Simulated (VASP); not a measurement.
# TiTe2WS2 (an interface model) in VASP: single point with LDA

Aim: the single point of TiTe2WS2 (an interface model) with LDA.

Everything below comes from runs of VASP 6.6.1. Logs are shortened: lines on timing, memory, paths and dates and some standing lists are left out, and cuts for length are marked.

### Step 1. The cell of the first run

The cell holds layers of an interface, 6 atoms: a = 3.395 Å, b = 3.395 Å, c = 24.500 Å, α = 90.00°, β = 90.00°, γ = 120.00°.

### Step 2. Single point, LDA

File INCAR:

```
PREC = Accurate ; ENCUT = 400
EDIFF = 1E-6 ; ISMEAR = 0
SIGMA = 0.04 ; LREAL = False
LASPH = True ; NELM = 120
ALGO = Normal ; ISIF = 2
LWAVE = False ; LCHARG = False
LDIPOL = True ; IDIPOL = 3
DIPOL = 0.5 0.5 0.508 ; GGA = CA
NBANDS = 34 ; GGA_COMPAT = False
NELMDL = -8
```

File KPOINTS:

```
Automatic mesh
0
Gamma
  12 12 1
```

File POSCAR:

```
TiTe2WS2
1.0
    3.3953911768      0.0000000000      0.0000000000
   -1.6976955884      2.9404950149      0.0000000000
    0.0000000000      0.0000000000     24.5000000000
Te W S Ti
2 1 2 1
Direct
    0.6666666667      0.3333333333      0.3045258622
    0.6666666667      0.3333333333      0.4546817002
    0.3333333333      0.6666666667      0.3794200620
    0.3333333333      0.6666666667      0.5795623657
    0.0000000000      0.0000000000      0.6928717450
    0.6666666667      0.3333333333      0.6366933671
```

Potentials or basis: VASP PAW LDA potentials, release 64 (Te, W_sv, S, Ti_sv).

On the command line:

```bash
$ cat potpaw_LDA.64/Te/POTCAR potpaw_LDA.64/W_sv/POTCAR potpaw_LDA.64/S/POTCAR potpaw_LDA.64/Ti_sv/POTCAR > POTCAR
$ mpirun -np 1 vasp_std > vasp.out
```

OUTCAR:

```text
PREC = Accurate
   ENCUT = 400
   EDIFF = 1E-6
   ISMEAR = 0
   LREAL = False
   LASPH = True
   NELM = 120
   ISIF = 2
   GGA = CA
   NELMDL = -8

 ion  position               nearest neighbor table
   1  0.667  0.333  0.305-   3 2.69   3 2.69   3 2.69   2 3.68
   2  0.667  0.333  0.455-   3 2.69   3 2.69   3 2.69   1 3.68
   3  0.333  0.667  0.379-   1 2.69   1 2.69   1 2.69   2 2.69   2 2.69   2 2.69
   4  0.333  0.667  0.580-   6 2.41   6 2.41   6 2.41
   5  0.000  0.000  0.693-   6 2.40   6 2.40   6 2.40
   6  0.667  0.333  0.637-   5 2.40   5 2.40   5 2.40   4 2.41   4 2.41   4 2.41

  LATTYP: Found a hexagonal cell.
 ALAT       =     3.3953911768
 C/A-ratio  =     7.2156634462

  Lattice vectors:

 A1 = (   3.3953911768,   0.0000000000,   0.0000000000)
 A2 = (  -1.6976955884,   2.9404950149,   0.0000000000)
 A3 = (   0.0000000000,   0.0000000000,  24.5000000000)

Analysis of symmetry for initial positions (statically):
=====================================================================
 Subroutine PRICEL returns:
 Original cell was already a primitive cell.

 Routine SETGRP: Setting up the symmetry group for a
 hexagonal supercell.

 Subroutine GETGRP returns: Found  6 space group operations
 (whereof  6 operations were pure point group operations)
 out of a pool of 24 trial point group operations.

The static configuration has the point symmetry C_3v.

Analysis of symmetry for dynamics (positions and initial velocities):
=====================================================================
 Subroutine PRICEL returns:
 Original cell was already a primitive cell.

 Routine SETGRP: Setting up the symmetry group for a
 hexagonal supercell.

 Subroutine GETGRP returns: Found  6 space group operations
 (whereof  6 operations were pure point group operations)
 out of a pool of 24 trial point group operations.

The dynamic configuration has the point symmetry C_3v.

 Subroutine INISYM returns: Found  6 space group operations
 (whereof  6 operations are pure point group operations),
 and found     1 'primitive' translations

----------------------------------------------------------------------------------------

                                     Primitive cell

  volume of cell :     244.6112

  direct lattice vectors                    reciprocal lattice vectors
     3.395391177  0.000000000  0.000000000     0.294516875  0.170039397  0.000000000
    -1.697695588  2.940495015  0.000000000     0.000000000  0.340078795  0.000000000
     0.000000000  0.000000000 24.500000000     0.000000000  0.000000000  0.040816327

  length of vectors
     3.395391177  3.395391177 24.500000000     0.340078795  0.340078795  0.040816327

  position of ions in fractional coordinates (direct lattice)
     0.666666667  0.333333333  0.304525862
     0.666666667  0.333333333  0.454681700
     0.333333333  0.666666667  0.379420062
     0.333333333  0.666666667  0.579562366
     0.000000000  0.000000000  0.692871745
     0.666666667  0.333333333  0.636693367

  ion indices of the primitive-cell ions
   primitive index   ion index
                 1           1
                 2           2
                 3           3
                 4           4
                 5           5
                 6           6

----------------------------------------------------------------------------------------

 KPOINTS: Automatic mesh

Automatic generation of k-mesh.
 Grid dimensions read from file:
 generate k-points for:   12   12    1

 Generating k-lattice:

  Cartesian coordinates                     Fractional coordinates (reciprocal lattice)
     0.024543073  0.014169950  0.000000000     0.083333333  0.000000000  0.000000000
     0.000000000  0.028339900  0.000000000     0.000000000  0.083333333  0.000000000
     0.000000000  0.000000000  0.040816327     0.000000000  0.000000000  1.000000000

  Length of vectors
     0.028339900  0.028339900  0.040816327

  Shift w.r.t. Gamma in fractional coordinates (k-lattice)
     0.000000000  0.000000000  0.000000000

 Subroutine IBZKPT returns following result:
 ===========================================

 Found     19 irreducible k-points:

 Following reciprocal coordinates:
            Coordinates               Weight
  0.000000  0.000000  0.000000      1.000000
  0.083333 -0.000000  0.000000      6.000000
  0.166667  0.000000  0.000000      6.000000
  0.250000  0.000000  0.000000      6.000000
  0.333333 -0.000000  0.000000      6.000000
  0.416667 -0.000000  0.000000      6.000000
[... 11 lines left out ...]
  0.333333  0.250000  0.000000     12.000000
  0.333333  0.333333  0.000000      2.000000
   k-points           NKPTS =     19   k-points in BZ     NKDIM =     19   number of bands    NBANDS=     34
   number of dos      NEDOS =    301   number of ions     NIONS =      6
   total plane-waves  NPLWV =  92160
   dimension x,y,z NGX =    24 NGY =   24 NGZ =  160
   dimension x,y,z NGXF=    48 NGYF=   48 NGZF=  320
   ions per type =               2   1   2   1
   NGX,Y,Z   is equivalent  to a cutoff of  11.75, 11.75, 10.86 a.u.
   NGXF,Y,Z  is equivalent  to a cutoff of  23.50, 23.50, 21.71 a.u.
 SYSTEM =  unknown system
   PREC   = accura    normal or accurate (medium, high low for compatibility)
   ISTART =      0    job   : 0-new  1-cont  2-samecut
   ICHARG =      2    charge: 1-file 2-atom 10-const
   ISPIN  =      1    spin polarized calculation?
   LNONCOLLINEAR =      F non collinear calculations
   LSORBIT =      F    spin-orbit coupling
   LASPH  =      T    aspherical Exc in radial PAW
   ENCUT  =  400.0 eV  29.40 Ry    5.42 a.u.   5.54  5.54 39.95*2*pi/ulx,y,z
   NELM   =    120;   NELMIN=  2; NELMDL= -8     # of ELM steps
   EDIFF  = 0.1E-05   stopping-criterion for ELM
   LREAL  =      F    real-space projection
   EDIFFG = 0.1E-04   stopping-criterion for IOM
   NSW    =      0    number of steps for IOM
   IBRION =     -1    ionic relax: 0-MD 1-quasi-New 2-CG
   NFREE  =      0    steps in history (QN), initial steepest desc. (CG)
   ISIF   =      2    stress and relaxation
   ISYM   =      2    0-nonsym 1-usesym 2-fastsym
   POTIM  = 0.5000    time-step for ionic-motion
   TEBEG  =    0.0;   TEEND  =   0.0 temperature during run
   PSTRESS=    0.0 pullay stress
   NELECT =      50.0000    total number of electrons
   NUPDOWN=      -1.0000    fix difference up-down
   EMIN   =  10.00;   EMAX   =-10.00  energy-range for DOS
   EFERMI =   0.00;   METHOD = LEGACY
   ISMEAR =     0;   SIGMA  =   0.04  broadening in eV -4-tet -1-fermi 0-gaus
   EFERMI_NEDOS =   21; number of points for ismear=-14 and -15
   IALGO  =     38    algorithm
   IMIX   =      4    mixing-type and parameters
     AMIX     =   0.40;   BMIX     =  1.00
     AMIX_MAG =   1.60;   BMIX_MAG =  1.00
  volume/ion in A,a.u.               =      40.77       275.12
  Fermi-wavevector in a.u.,A,eV,Ry     =   0.964360  1.822377 12.653296  0.929991
  Thomas-Fermi vector in A             =   2.093985
   LORBIT       =      0    0 simple, 1 ext, 2 COOP (PROOUT), +10 PAW based schemes
   GGA     = CA    functional components
   LHFCALC =     F    Hartree Fock is set to
   AEXX    =    0.0000 exact exchange contribution
   IVDW    =     0    specifies the selected vdW correction
   LEPSILON=     F    determine dielectric tensor
   LRPA    =     F    only Hartree local field effects (RPA)
 non-spin polarized calculation
 Gauss-broadening in eV      SIGMA  =   0.04
  energy-cutoff  :      400.00
  volume of cell :      244.61
 maximum number of plane-waves:      4531
 NGX is ok and might be reduce to    24
   NGX = 11   NGY = 11   NGZ = 79

 dipolmoment           0.000000      0.000000     -0.012767 electrons x Angstroem

 number of electron      50.0000004 magnetization

 dipolmoment           0.000000      0.000000      0.050601 electrons x Angstroem

 Free energy of the ion-electron system (eV)
  ---------------------------------------------------
  ext. energy  EPLUGINS =         0.00000000
  ---------------------------------------------------
  free energy    TOTEN  =       -43.80606898 eV

  energy without entropy =      -43.80446710  energy(sigma->0) =      -43.80526804

 E-fermi :   1.0614     XC(G=0):  -6.1167

 val. band max:        1.0538484500   @ k =   0.5000   0.0000   0.0000
 cond. band min:       1.0873235835   @ k =   0.4167  -0.0000   0.0000
 fundamental gap:      0.0334751335
 Fermi energy:         1.0613770682

 k-point     1 :       0.0000    0.0000    0.0000
  band No.  band energies     occupation
      1     -72.1367      2.00000
      2     -55.8644      2.00000
      3     -36.7031      2.00000
      4     -36.5426      2.00000
      5     -36.5426      2.00000
      6     -32.4984      2.00000
[... 26 lines left out ...]
     33       5.0867      0.00000
     34       5.3343      0.00000

 k-point     2 :       0.0833   -0.0000    0.0000
  band No.  band energies     occupation
      1     -72.1363      2.00000
      2     -55.8633      2.00000
      3     -36.7008      2.00000
      4     -36.5540      2.00000
      5     -36.5453      2.00000
      6     -32.4965      2.00000
[... 26 lines left out ...]
     33       4.8486      0.00000
     34       4.9288      0.00000

 k-point     3 :       0.1667    0.0000    0.0000
  band No.  band energies     occupation
      1     -72.1350      2.00000
      2     -55.8607      2.00000
      3     -36.6944      2.00000
      4     -36.5849      2.00000
      5     -36.5526      2.00000
      6     -32.4918      2.00000
[... 26 lines left out ...]
     33       4.6042      0.00000
     34       5.1406      0.00000

 k-point     4 :       0.2500    0.0000    0.0000
  band No.  band energies     occupation
      1     -72.1334      2.00000
      2     -55.8571      2.00000
      3     -36.6857      2.00000
      4     -36.6268      2.00000
      5     -36.5626      2.00000
      6     -32.5263      2.00000
[... 26 lines left out ...]
     33       4.5542      0.00000
     34       5.3264      0.00000

 k-point     5 :       0.3333   -0.0000    0.0000
  band No.  band energies     occupation
      1     -72.1317      2.00000
      2     -55.8535      2.00000
      3     -36.6770      2.00000
      4     -36.6684      2.00000
      5     -36.5725      2.00000
      6     -32.5626      2.00000
[... 436 lines left out ...]
 k-point    17 :       0.2500    0.2500    0.0000
  band No.  band energies     occupation
      1     -72.1300      2.00000
      2     -55.8499      2.00000
      3     -36.6788      2.00000
      4     -36.6683      2.00000
      5     -36.6139      2.00000
      6     -32.5706      2.00000
[... 26 lines left out ...]
     33       4.8599      0.00000
     34       5.6361      0.00000

 k-point    18 :       0.3333    0.2500    0.0000
  band No.  band energies     occupation
      1     -72.1294      2.00000
      2     -55.8486      2.00000
      3     -36.6809      2.00000
      4     -36.6651      2.00000
      5     -36.6307      2.00000
      6     -32.5718      2.00000
[... 26 lines left out ...]
     33       4.7078      0.00000
     34       5.5141      0.00000

 k-point    19 :       0.3333    0.3333    0.0000
  band No.  band energies     occupation
      1     -72.1291      2.00000
      2     -55.8482      2.00000
      3     -36.6676      2.00000
      4     -36.6639      2.00000
      5     -36.6509      2.00000
      6     -32.5540      2.00000
[... 26 lines left out ...]
     33       4.3600      0.00000
     34       5.5303      0.00000

------------------------ aborting loop because EDIFF is reached ----------------------------------------

 vacuum level on the upper side and lower side of the slab       (xc-potential included)        -0.023        -0.951

  FORCE on cell =-STRESS in cart. coord.  units (eV):
  Direction    XX          YY          ZZ          XY          YZ          ZX
  --------------------------------------------------------------------------------------
  -------------------------------------------------------------------------------------
  Total        0.5513385      0.5513385      0.4298052     -0.0000000      0.0000000      0.0000000
  in kB        3.6112083      3.6112083      2.8151780     -0.0000000      0.0000000      0.0000000
  external PRESSURE =       3.3458648 kB  Pullay stress =       0.0000000 kB

 VOLUME and BASIS-vectors are now :
 -----------------------------------------------------------------------------
  energy-cutoff  :      400.00
  volume of cell :      244.61
      direct lattice vectors                 reciprocal lattice vectors
     3.395391177  0.000000000  0.000000000     0.294516875  0.170039397  0.000000000
    -1.697695588  2.940495015  0.000000000     0.000000000  0.340078795  0.000000000
     0.000000000  0.000000000 24.500000000     0.000000000  0.000000000  0.040816327

 POSITION                                       TOTAL-FORCE (eV/Angst)
 -----------------------------------------------------------------------------------
      1.69770      0.98017      7.46088        -0.000000     -0.000000     -0.069915
      1.69770      0.98017     11.13970         0.000000     -0.000000      0.070757
     -0.00000      1.96033      9.29579         0.000000     -0.000000     -0.001950
     -0.00000      1.96033     14.19928        -0.000000      0.000000     -0.026055
      0.00000      0.00000     16.97536        -0.000000     -0.000000      0.022286
      1.69770      0.98017     15.59899         0.000000      0.000000      0.004877
 -----------------------------------------------------------------------------------
    total drift:                                0.000001     -0.000000      0.000542

  FREE ENERGIE OF THE ION-ELECTRON SYSTEM (eV)
  ---------------------------------------------------
  free  energy   TOTEN  =       -43.8060689800 eV

  energy  without entropy=      -43.8044671048  energy(sigma->0) =      -43.80526804

 vacuum level on the upper side and lower side of the slab         6.541         5.586
```

Run time: 6.2 min. Hardware: 1 thread of Intel Xeon (Emerald Rapids), shared host; peak memory 0.31 GiB.

Results:

```yaml
Free_energy: -43.8061 eV
Largest_force: 0.071 eV/Å
Band_gap_on_the_k_mesh: zero (bands 25 and 26 overlap by 0.08 eV)
```

Forces in eV/Å, atoms in the order of the input:
```
Te   0.000  0.000 -0.070
Te   0.000  0.000  0.071
W    0.000  0.000 -0.002
S    0.000  0.000 -0.026
S    0.000  0.000  0.022
Ti   0.000  0.000  0.005
```

Levels at points of the mesh, in eV from the Fermi level:
| k point | band 22 | band 23 | band 24 | band 25 | band 26 | band 27 | band 28 | band 29 |
| --- | --- | --- | --- | --- | --- | --- | --- | --- |
| (0.00, 0.00, 0.00) | -0.54 | -0.36 | -0.03 | -0.03 | 0.35 | 0.35 | 1.18 | 3.69 |
| (0.50, 0.00, 0.00) | -1.84 | -1.51 | -0.93 | -0.02 | -0.01 | 1.42 | 1.81 | 2.29 |

Caveat: spin-orbit coupling is left out, which moves the levels of the heavy elements.

The gap in the log of VASP goes by the Fermi energy; the results here count the filled bands.